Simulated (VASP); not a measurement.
# S (I4/mmm) in VASP: notebook

The runs below take S through single point, with PBEsol.

Program: VASP 6.6.1. These are calculated values, not measurements. Logs are shortened: lines on timing, memory, paths and dates and some standing lists are left out, and cuts for length are marked.

## 1. The cell of the first run

The structure is tetragonal, space group I4/mmm (No. 139). Conventional cell: a = 2.891 Å, b = 2.891 Å, c = 3.789 Å, α = 90.00°, β = 90.00°, γ = 90.00°. S (site symmetry 4/mmm) has 14 S at 2.79 to 3.79 Å within 3.8 Å.

## 2. Single point, PBEsol (strain +0.025 along x and y, -0.050 along z)

Input file INCAR:

```
PREC = Accurate ; ENCUT = 520
EDIFF = 1E-6 ; ISMEAR = 0
SIGMA = 0.15 ; LREAL = F
LASPH = T ; NELM = 100
ALGO = Normal ; ISIF = 2
LWAVE = F ; LCHARG = F
GGA = PS ; NBANDS = 9
```

Input file KPOINTS:

```
Automatic mesh
0
Gamma
  20 20 20
```

Input file POSCAR:

```
S
1.0
    0.0000000000      2.0442091026      1.8946328268
    2.0442091026      0.0000000000      1.8946328268
    2.0442091026      2.0442091026      0.0000000000
S
1
Direct
    0.0000000000      0.0000000000      0.0000000000
```

Potentials or basis: VASP PAW PBE potentials, release 64 (S).

Command:

```bash
$ cat potpaw_PBE.64/S/POTCAR > POTCAR
$ mpirun -np 1 vasp_std > vasp.out
```

OUTCAR:

```text
PREC = Accurate
   ENCUT = 520
   EDIFF = 1E-6
   ISMEAR = 0
   LREAL = F
   LASPH = T
   NELM = 100
   ISIF = 2
   GGA = PS

 ion  position               nearest neighbor table
   1  0.000  0.000  0.000-

  LATTYP: Found a body centered tetragonal cell.
 ALAT       =     2.8909482372
 C/A-ratio  =     1.3107345212

  Lattice vectors:

 A1 = (   0.0000000000,  -2.0442091026,  -1.8946328268)
 A2 = (   0.0000000000,   2.0442091026,  -1.8946328268)
 A3 = (   2.0442091026,   0.0000000000,   1.8946328268)

Analysis of symmetry for initial positions (statically):
=====================================================================
 Subroutine PRICEL returns:
 Original cell was already a primitive cell.

 Routine SETGRP: Setting up the symmetry group for a
 body centered tetragonal supercell.

 Subroutine GETGRP returns: Found 16 space group operations
 (whereof 16 operations were pure point group operations)
 out of a pool of 16 trial point group operations.

The static configuration has the point symmetry D_4h.

Analysis of symmetry for dynamics (positions and initial velocities):
=====================================================================
 Subroutine PRICEL returns:
 Original cell was already a primitive cell.

 Routine SETGRP: Setting up the symmetry group for a
 body centered tetragonal supercell.

 Subroutine GETGRP returns: Found 16 space group operations
 (whereof 16 operations were pure point group operations)
 out of a pool of 16 trial point group operations.

The dynamic configuration has the point symmetry D_4h.

 Subroutine INISYM returns: Found 16 space group operations
 (whereof 16 operations are pure point group operations),
 and found     1 'primitive' translations

----------------------------------------------------------------------------------------

                                     Primitive cell

  volume of cell :      15.8345

  direct lattice vectors                    reciprocal lattice vectors
     0.000000000  2.044209103  1.894632827    -0.244593373  0.244593373  0.263903376
     2.044209103  0.000000000  1.894632827     0.244593373 -0.244593373  0.263903376
     2.044209103  2.044209103  0.000000000     0.244593373  0.244593373 -0.263903376

  length of vectors
     2.787189338  2.787189338  2.890948237     0.435082554  0.435082554  0.435082554

  position of ions in fractional coordinates (direct lattice)
     0.000000000  0.000000000  0.000000000

  ion indices of the primitive-cell ions
   primitive index   ion index
                 1           1

----------------------------------------------------------------------------------------

 KPOINTS: Automatic mesh

Automatic generation of k-mesh.
 Grid dimensions read from file:
 generate k-points for:   20   20   20

 Generating k-lattice:

  Cartesian coordinates                     Fractional coordinates (reciprocal lattice)
    -0.012229669  0.012229669  0.013195169     0.050000000  0.000000000  0.000000000
     0.012229669 -0.012229669  0.013195169     0.000000000  0.050000000  0.000000000
     0.012229669  0.012229669 -0.013195169    -0.000000000 -0.000000000  0.050000000

  Length of vectors
     0.021754128  0.021754128  0.021754128

  Shift w.r.t. Gamma in fractional coordinates (k-lattice)
     0.000000000  0.000000000  0.000000000

 Subroutine IBZKPT returns following result:
 ===========================================

 Found    641 irreducible k-points:

 Following reciprocal coordinates:
            Coordinates               Weight
  0.000000  0.000000  0.000000      1.000000
  0.050000 -0.000000  0.000000      8.000000
  0.100000 -0.000000  0.000000      8.000000
  0.150000  0.000000  0.000000      8.000000
  0.200000 -0.000000  0.000000      8.000000
  0.250000  0.000000  0.000000      8.000000
[... 16 lines left out ...]
 -0.400000  0.050000  0.000000      8.000000
 -0.350000  0.050000  0.000000      8.000000
 [... further k-points ...]
   k-points           NKPTS =    641   k-points in BZ     NKDIM =    641   number of bands    NBANDS=      9
   number of dos      NEDOS =    301   number of ions     NIONS =      1
   total plane-waves  NPLWV =  13824
   dimension x,y,z NGX =    24 NGY =   24 NGZ =   24
   dimension x,y,z NGXF=    48 NGYF=   48 NGZF=   48
   ions per type =               1
   NGX,Y,Z   is equivalent  to a cutoff of  14.32, 14.32, 13.80 a.u.
   NGXF,Y,Z  is equivalent  to a cutoff of  28.63, 28.63, 27.60 a.u.
 SYSTEM =  unknown system
   PREC   = accura    normal or accurate (medium, high low for compatibility)
   ISTART =      0    job   : 0-new  1-cont  2-samecut
   ICHARG =      2    charge: 1-file 2-atom 10-const
   ISPIN  =      1    spin polarized calculation?
   LNONCOLLINEAR =      F non collinear calculations
   LSORBIT =      F    spin-orbit coupling
   LASPH  =      T    aspherical Exc in radial PAW
   ENCUT  =  520.0 eV  38.22 Ry    6.18 a.u.   5.18  5.18  5.38*2*pi/ulx,y,z
   NELM   =    100;   NELMIN=  2; NELMDL= -5     # of ELM steps
   EDIFF  = 0.1E-05   stopping-criterion for ELM
   LREAL  =      F    real-space projection
   EDIFFG = 0.1E-04   stopping-criterion for IOM
   NSW    =      0    number of steps for IOM
   IBRION =     -1    ionic relax: 0-MD 1-quasi-New 2-CG
   NFREE  =      0    steps in history (QN), initial steepest desc. (CG)
   ISIF   =      2    stress and relaxation
   ISYM   =      2    0-nonsym 1-usesym 2-fastsym
   POTIM  = 0.5000    time-step for ionic-motion
   TEBEG  =    0.0;   TEEND  =   0.0 temperature during run
   PSTRESS=    0.0 pullay stress
   NELECT =       6.0000    total number of electrons
   NUPDOWN=      -1.0000    fix difference up-down
   EMIN   =  10.00;   EMAX   =-10.00  energy-range for DOS
   EFERMI =   0.00;   METHOD = LEGACY
   ISMEAR =     0;   SIGMA  =   0.15  broadening in eV -4-tet -1-fermi 0-gaus
   EFERMI_NEDOS =   21; number of points for ismear=-14 and -15
   IALGO  =     38    algorithm
   IMIX   =      4    mixing-type and parameters
     AMIX     =   0.40;   BMIX     =  1.00
     AMIX_MAG =   1.60;   BMIX_MAG =  1.00
  volume/ion in A,a.u.               =      15.83       106.86
  Fermi-wavevector in a.u.,A,eV,Ry     =   1.184650  2.238664 19.094353  1.403395
  Thomas-Fermi vector in A             =   2.320860
   LORBIT       =      0    0 simple, 1 ext, 2 COOP (PROOUT), +10 PAW based schemes
   GGA     = PS    functional components
   LHFCALC =     F    Hartree Fock is set to
   AEXX    =    0.0000 exact exchange contribution
   IVDW    =     0    specifies the selected vdW correction
   LEPSILON=     F    determine dielectric tensor
   LRPA    =     F    only Hartree local field effects (RPA)
 non-spin polarized calculation
 Gauss-broadening in eV      SIGMA  =   0.15
  energy-cutoff  :      520.00
  volume of cell :       15.83
 maximum number of plane-waves:       442
 NGX is ok and might be reduce to    24

 number of electron       5.9999999 magnetization

 Free energy of the ion-electron system (eV)
  ---------------------------------------------------
  ext. energy  EPLUGINS =         0.00000000
  ---------------------------------------------------
  free energy    TOTEN  =        -3.34118239 eV

  energy without entropy =       -3.33213263  energy(sigma->0) =       -3.33665751

 E-fermi :   7.4339     XC(G=0): -11.3092

 val. band max:        7.4282408707   @ k =   0.2000   0.1000   0.0000
 cond. band min:       7.4341802333   @ k =  -0.2000   0.1500   0.0000
 fundamental gap:      0.0059393626
 Fermi energy:         7.4338785737

 k-point     1 :       0.0000    0.0000    0.0000
  band No.  band energies     occupation
      1      -9.3295      2.00000
      2      10.6184      0.00000
      3      10.6184      0.00000
      4      10.6224      0.00000
      5      19.2569      0.00000
      6      19.2569      0.00000
      7      20.2203      0.00000
      8      21.6197      0.00000
      9      23.7077      0.00000

 k-point     2 :       0.0500   -0.0000    0.0000
  band No.  band energies     occupation
      1      -9.2699      2.00000
      2      10.2747      0.00000
      3      10.5544      0.00000
      4      10.5915      0.00000
      5      19.2421      0.00000
      6      19.3637      0.00000
      7      20.1998      0.00000
      8      21.8213      0.00000
      9      23.5543      0.00000

 k-point     3 :       0.1000   -0.0000    0.0000
  band No.  band energies     occupation
      1      -9.0918      2.00000
      2       9.3525      0.00000
      3      10.3784      0.00000
      4      10.5095      0.00000
      5      19.0263      0.00000
      6      19.6208      0.00000
      7      20.3145      0.00000
      8      22.4220      0.00000
      9      23.2376      0.00000

 k-point     4 :       0.1500    0.0000    0.0000
  band No.  band energies     occupation
      1      -8.7975      2.00000
      2       8.0754      0.00000
      3      10.1281      0.00000
      4      10.3907      0.00000
      5      18.5854      0.00000
      6      19.8243      0.00000
      7      20.6253      0.00000
      8      23.0984      0.00000
      9      23.2919      0.00000
[... 205 lines left out ...]
 k-point    22 :      -0.4500    0.0500    0.0000
  band No.  band energies     occupation
      1      -5.2600      2.00000
      2       0.1739      2.00000
      3       8.7965      0.00000
      4       9.4227      0.00000
      5      16.7305      0.00000
      6      18.1524      0.00000
      7      19.4283      0.00000
      8      25.2911      0.00000
      9      28.1454      0.00000

 k-point    23 :      -0.4000    0.0500    0.0000
  band No.  band energies     occupation
      1      -5.7454      2.00000
      2       0.9171      2.00000
      3       8.9423      0.00000
      4       9.3898      0.00000
      5      16.8764      0.00000
      6      18.2466      0.00000
      7      19.4805      0.00000
      8      25.4921      0.00000
      9      27.9320      0.00000

 k-point    24 :      -0.3500    0.0500    0.0000
  band No.  band energies     occupation
      1      -6.3936      2.00000
      2       2.0252      2.00000
      3       9.1440      0.00000
      4       9.3953      0.00000
      5      17.1085      0.00000
      6      18.4680      0.00000
      7      19.6590      0.00000
      8      25.5131      0.00000
      9      26.4656      0.00000

 [... further k-points ...]

------------------------ aborting loop because EDIFF is reached ----------------------------------------

  FORCE on cell =-STRESS in cart. coord.  units (eV):
  Direction    XX          YY          ZZ          XY          YZ          ZX
  --------------------------------------------------------------------------------------
  -------------------------------------------------------------------------------------
  Total       -0.3115963     -0.3115963     -0.8611448      0.0000000      0.0000000     -0.0000000
  in kB      -31.5280553    -31.5280553    -87.1326761      0.0000000      0.0000000     -0.0000000
  external PRESSURE =     -50.0629289 kB  Pullay stress =       0.0000000 kB

 VOLUME and BASIS-vectors are now :
 -----------------------------------------------------------------------------
  energy-cutoff  :      520.00
  volume of cell :       15.83
      direct lattice vectors                 reciprocal lattice vectors
     0.000000000  2.044209103  1.894632827    -0.244593373  0.244593373  0.263903376
     2.044209103  0.000000000  1.894632827     0.244593373 -0.244593373  0.263903376
     2.044209103  2.044209103  0.000000000     0.244593373  0.244593373 -0.263903376

 POSITION                                       TOTAL-FORCE (eV/Angst)
 -----------------------------------------------------------------------------------
      0.00000      0.00000      0.00000         0.000000     -0.000000      0.000000
 -----------------------------------------------------------------------------------
    total drift:                                0.000000     -0.000000     -0.000000

  FREE ENERGIE OF THE ION-ELECTRON SYSTEM (eV)
  ---------------------------------------------------
  free  energy   TOTEN  =        -3.3411823853 eV

  energy  without entropy=       -3.3321326258  energy(sigma->0) =       -3.33665751
```

Run time: 56 s. Hardware: 1 thread of Intel Xeon Platinum 8259CL at 2.50GHz (Skylake/Cascade Lake), shared host; peak memory 0.19 GiB.

Results:

```
Free energy            : -3.3412 eV
Pressure               : -5.0 GPa
Band gap on the k mesh : zero (bands 3 and 4 overlap by 6.15 eV)
```

Levels at points of the mesh, in eV from the Fermi level:
| k point | band 1 | band 2 | band 3 | band 4 | band 5 | band 6 | band 7 | band 8 |
| --- | --- | --- | --- | --- | --- | --- | --- | --- |
| (0.00, 0.00, 0.00) | -16.76 | 3.18 | 3.18 | 3.19 | 11.82 | 11.82 | 12.79 | 14.19 |
| (0.50, 0.00, 0.00) | -12.61 | -7.50 | 1.39 | 2.33 | 9.10 | 10.53 | 12.42 | 17.08 |
| (0.50, 0.50, 0.00) | -10.34 | -6.02 | -1.50 | -1.50 | 4.58 | 5.36 | 21.79 | 23.15 |
| (0.50, 0.00, 0.50) | -11.28 | -6.70 | -0.85 | -0.16 | 5.63 | 6.08 | 21.80 | 22.24 |

Caveat: the cell differs from its parent crystal (strain +0.025 along x and y, -0.050 along z); the stress differs along the axes, from -9 to -3 GPa; the PAW data sets were made with another functional, which shifts forces and pressure a little.

## 3. Single point, PBEsol (strain +0.025 along x and y, -0.025 along z)

Input file INCAR:

```
SYSTEM = S
ALGO = Normal
EDIFF = 1E-6
ENCUT = 520
GGA = PS
ISIF = 2
ISMEAR = 0
LASPH = .True.
LCHARG = .False.
LREAL = .False.
LWAVE = .False.
NBANDS = 9
NELM = 60
PREC = Accurate
SIGMA = 0.15
```

Input file KPOINTS:

```
k-points
0
Gamma
  20 20 20
  0 0 0
```

Input file POSCAR:

```
S
1.0
    0.0000000000      2.0442091026      1.9444915854
    2.0442091026      0.0000000000      1.9444915854
    2.0442091026      2.0442091026      0.0000000000
S
1
Direct
    0.0000000000      0.0000000000      0.0000000000
```

Potentials or basis: VASP PAW PBE potentials, release 64 (S).

Command:

```bash
$ cat potpaw_PBE.64/S/POTCAR > POTCAR
$ mpirun -np 1 vasp_std > vasp.out
```

OUTCAR:

```text
SYSTEM = S
   EDIFF = 1E-6
   ENCUT = 520
   GGA = PS
   ISIF = 2
   ISMEAR = 0
   LASPH = .True.
   LREAL = .False.
   NELM = 60
   PREC = Accurate

 ion  position               nearest neighbor table
   1  0.000  0.000  0.000-

  LATTYP: Found a body centered tetragonal cell.
 ALAT       =     2.8909482372
 C/A-ratio  =     1.3452275349

  Lattice vectors:

 A1 = (   0.0000000000,  -2.0442091026,  -1.9444915854)
 A2 = (   0.0000000000,   2.0442091026,  -1.9444915854)
 A3 = (   2.0442091026,   0.0000000000,   1.9444915854)

Analysis of symmetry for initial positions (statically):
=====================================================================
 Subroutine PRICEL returns:
 Original cell was already a primitive cell.

 Routine SETGRP: Setting up the symmetry group for a
 body centered tetragonal supercell.

 Subroutine GETGRP returns: Found 16 space group operations
 (whereof 16 operations were pure point group operations)
 out of a pool of 16 trial point group operations.

The static configuration has the point symmetry D_4h.

Analysis of symmetry for dynamics (positions and initial velocities):
[... 165 lines left out ...]
 k-point     1 :       0.0000    0.0000    0.0000
  band No.  band energies     occupation
      1      -9.4448      2.00000
      2      10.1058      0.00000
      3      10.1058      0.00000
      4      10.1199      0.00000
      5      18.9395      0.00000
      6      18.9395      0.00000
      7      19.5727      0.00000
      8      20.8373      0.00000
      9      23.6268      0.00000
[... 265 lines left out ...]
 k-point    24 :      -0.3500    0.0500    0.0000
  band No.  band energies     occupation
      1      -6.5965      2.00000
      2       1.7531      2.00000
      3       8.8095      0.00000
      4       8.8359      0.00000
      5      16.7525      0.00000
      6      18.3334      0.00000
      7      19.0529      0.00000
      8      24.7717      0.00000
      9      25.8080      0.00000

 [... further k-points ...]

------------------------ aborting loop because EDIFF is reached ----------------------------------------

  FORCE on cell =-STRESS in cart. coord.  units (eV):
  Direction    XX          YY          ZZ          XY          YZ          ZX
  --------------------------------------------------------------------------------------
  -------------------------------------------------------------------------------------
  Total       -0.5636505     -0.5636505     -0.9537397      0.0000000      0.0000000      0.0000000
  in kB      -55.5691504    -55.5691504    -94.0272557      0.0000000      0.0000000      0.0000000
  external PRESSURE =     -68.3885188 kB  Pullay stress =       0.0000000 kB

 VOLUME and BASIS-vectors are now :
 -----------------------------------------------------------------------------
  energy-cutoff  :      520.00
  volume of cell :       16.25
      direct lattice vectors                 reciprocal lattice vectors
     0.000000000  2.044209103  1.944491585    -0.244593373  0.244593373  0.257136623
     2.044209103  0.000000000  1.944491585     0.244593373 -0.244593373  0.257136623
     2.044209103  2.044209103  0.000000000     0.244593373  0.244593373 -0.257136623

 POSITION                                       TOTAL-FORCE (eV/Angst)
 -----------------------------------------------------------------------------------
      0.00000      0.00000      0.00000         0.000000      0.000000      0.000000
 -----------------------------------------------------------------------------------
    total drift:                                0.000000     -0.000000      0.000000

  FREE ENERGIE OF THE ION-ELECTRON SYSTEM (eV)
  ---------------------------------------------------
  free  energy   TOTEN  =        -3.3178483440 eV

  energy  without entropy=       -3.3087745812  energy(sigma->0) =       -3.31331146
```

OSZICAR:

```text
N       E                     dE             d eps       ncg     rms          rms(c)
DAV:   1     0.750778912323E+01    0.75078E+01   -0.29258E+03 11787   0.559E+02
DAV:   2    -0.309330285621E+01   -0.10601E+02   -0.10077E+02 16999   0.758E+01
DAV:   3    -0.332626724525E+01   -0.23296E+00   -0.22894E+00 13337   0.978E+00
DAV:   4    -0.332693965686E+01   -0.67241E-03   -0.67230E-03 16194   0.609E-01
DAV:   5    -0.332694055475E+01   -0.89789E-06   -0.89816E-06 13716   0.187E-02    0.737E+00
DAV:   6    -0.331963161783E+01    0.73089E-02   -0.87117E-03 12517   0.479E-01    0.441E+00
DAV:   7    -0.331800181303E+01    0.16298E-02   -0.12319E-02 12268   0.582E-01    0.210E-01
DAV:   8    -0.331784805915E+01    0.15375E-03   -0.63511E-04 12430   0.133E-01    0.279E-02
DAV:   9    -0.331784834398E+01   -0.28483E-06   -0.43912E-06 13690   0.171E-02
   1 F= -.33178483E+01 E0= -.33133115E+01  d E =-.907376E-02
```

stdout:

```text
POSCAR found type information on POSCAR S
 POSCAR found :  1 types and       1 ions
 scaLAPACK will be used
 -----------------------------------------------------------------------------
|                                                                             |
|                                                                             |
|     You enforced a specific xc type in the INCAR file but a different       |
|     I HOPE YOU KNOW WHAT YOU ARE DOING!                                     |
|                                                                             |
 -----------------------------------------------------------------------------

 LDA part: xc-table for (Slater+PW92), standard interpolation
 POSCAR, INCAR and KPOINTS ok, starting setup
 FFT: planning ... GRIDC
 FFT: planning ... GRID_SOFT
 FFT: planning ... GRID
 WAVECAR not read
 entering main loop
```

Wall time 48 s (1 thread of Intel Xeon Platinum 8259CL at 2.50GHz (Skylake/Cascade Lake), shared host); peak memory 0.19 GiB.

Results:

```
Free energy            : -3.3178 eV
Pressure               : -6.8 GPa
Band gap on the k mesh : zero (bands 3 and 4 overlap by 5.77 eV)
```

Stress tensor (GPa, compression positive):
```
-5.56  0.00  0.00
 0.00 -5.56  0.00
 0.00  0.00 -9.40
```

Levels at points of the mesh, in eV from the Fermi level:
```tsv
k point	band 1	band 2	band 3	band 4	band 5	band 6	band 7
(0.00, 0.00, 0.00)	-16.48	3.07	3.07	3.08	11.90	11.90	12.53
(0.50, 0.00, 0.00)	-12.51	-7.25	1.50	2.12	9.17	10.81	11.97
(0.50, 0.50, 0.00)	-10.54	-5.99	-1.23	-1.23	4.89	5.64	21.62
(0.50, 0.00, 0.50)	-11.14	-6.41	-0.83	-0.37	5.56	6.09	21.69
```

Caveat: the cell differs from its parent crystal (strain +0.025 along x and y, -0.025 along z); the cell stands under tension; the PAW data sets were made with another functional, which shifts forces and pressure a little.

(Part 1 of 2 ends here.)
